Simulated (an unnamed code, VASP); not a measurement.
One calculation of TiO2, two programs

```
CELL_PARAMETERS angstrom
-1.88485 1.88485 4.77790
1.88485 -1.88485 4.77790
1.88485 1.88485 -4.77790
ATOMIC_POSITIONS crystal
Ti 0.00000 0.00000 0.00000
Ti 0.75000 0.25000 0.50000
O 0.20747 0.20747 0.00000
O 0.95747 0.45747 0.50000
O 0.54253 0.04253 0.50000
O 0.79253 0.79253 0.00000
```

Alike in both runs: functional PBEsol; k mesh 10 × 10 × 10; occupations gaussian, width 0.02 eV; no spin polarisation.

The unnamed code relaxed the structure, and its values are those at the end. VASP's run is a single point on that final structure, the one shown.

|  | VASP | unnamed code |
| --- | --- | --- |
| version | VASP 6.6.1 | unnamed code |
| potentials or method | VASP PAW PBE potentials, release 64 (Ti_sv, O) | scalar-relativistic, plane waves, PAW |
| plane-wave cutoff (eV) | 600 | 420 |
| valence electrons in the cell | 48 | 48 |

The unnamed code gave:

| Property | Result |
| --- | --- |
| gap on the k mesh at the Fermi level (eV) | 2.13 |
| least direct gap on the mesh (eV) | 2.44 |
| pressure (GPa) | 0.0 |
| rms of the force components (eV/Å) | 0.000 |

Q: Estimate VASP's values.

A: gap on the k mesh at the Fermi level (eV): 2.10; least direct gap on the mesh (eV): 2.42; pressure (GPa): 0.5; rms of the force components (eV/Å): 0.009.

VASP's potentials were made for PBE, not for PBEsol, and the unnamed code warns of the same on its side. The functional is the same, so the differences come from potentials, cutoffs and numerics.

Cost of the runs:

- unnamed code: 18 s of wall time on 4 threads of an Intel Xeon Platinum 8488C (Sapphire Rapids), started by `dft run input.yaml --threads 4 --pin off --max-ram 12288MiB --backend cpu --events-out ev --progress --plain --runs-dir out`.

Each time is that of a single run on a shared host, so it is rough. The unnamed code's time covers its whole relaxation, of 8 steps. The unnamed code was a development build.
